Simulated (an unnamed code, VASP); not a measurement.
**KMgF3: VASP beside the unnamed code**

File INCAR:

```
PREC = Accurate
ENCUT = 520
EDIFF = 1E-7
ISMEAR = 0
SIGMA = 0.01
LREAL = False
LASPH = True
NELM = 100
ALGO = Normal
ISIF = 2
LWAVE = False
LCHARG = False
GGA = PE
NBANDS = 24
```

The input KPOINTS:

```
regular mesh
0
Gamma
  6 6 6
```

POSCAR

```
KMgF3
1.0
    3.4878590291      0.0000000000      0.0000000000
    0.0000000000      3.4878590291      0.0000000000
    0.0000000000      0.0000000000      3.4878590291
K Mg F
1 1 3
Direct
    0.5000000000      0.5000000000      0.5000000000
    0.0000000000      0.0000000000      0.0000000000
    0.5000000000      0.0000000000      0.0000000000
    0.0000000000      0.5000000000      0.0000000000
    0.0000000000      0.0000000000      0.5000000000
```

Input for the unnamed code:

```yaml
crystal:
  lattice:
    - [3.4878590291, 0.0, 0.0]
    - [0.0, 3.4878590291, 0.0]
    - [0.0, 0.0, 3.4878590291]
  atoms:
    - { symbol: K, position: [0.5, 0.5, 0.5] }
    - { symbol: Mg, position: [0.0, 0.0, 0.0] }
    - { symbol: F, position: [0.5, 0.0, 0.0] }
    - { symbol: F, position: [0.0, 0.5, 0.0] }
    - { symbol: F, position: [0.0, 0.0, 0.5] }
scf:
  occupations: { method: fixed }
output:
  forces: true
  stress: true
  eigenvalues: true
hamiltonian:
  xc: pbe
basis:
  ecutwfc: 560
kpoints:
  mp_grid: { grid: [6, 6, 6] }
```

Alike in both runs: task single point; functional PBE; k mesh 6 × 6 × 6; no spin polarisation.

|  | VASP | unnamed code |
| --- | --- | --- |
| version | VASP 6.6.1 | unnamed code |
| potentials or method | VASP PAW PBE potentials, release 64 (K_sv, Mg, F) | scalar-relativistic, plane waves, PAW |
| plane-wave cutoff (eV) | 520 | 560 |
| occupations | gaussian, width 0.01 eV | fixed |
| valence electrons in the cell | 32 | 40 |

VASP gave:

```
gap on the k mesh at the Fermi level (eV) : 10.40
least direct gap on the mesh (eV)         : 10.61
```

**Question.** Estimate the unnamed code's values.

**Answer.** gap on the k mesh at the Fermi level (eV): 10.43; least direct gap on the mesh (eV): 10.63.

VASP's potentials hold 32 valence electrons a cell and the unnamed code's 40, so a difference there can come from the potentials and not from the codes.

How long it took:

- unnamed code: 1.1 s of wall time on 2 threads of an Arm Neoverse V1, started by `dft run input.yaml --threads 2 --pin off --max-ram 6144MiB --backend cpu --events-out ev --progress --plain --runs-dir out`.

Each time is that of a single run on a shared host, so it is rough. A time includes anything else that the run computed. The unnamed code was a development build. These times show the scale of the cost.
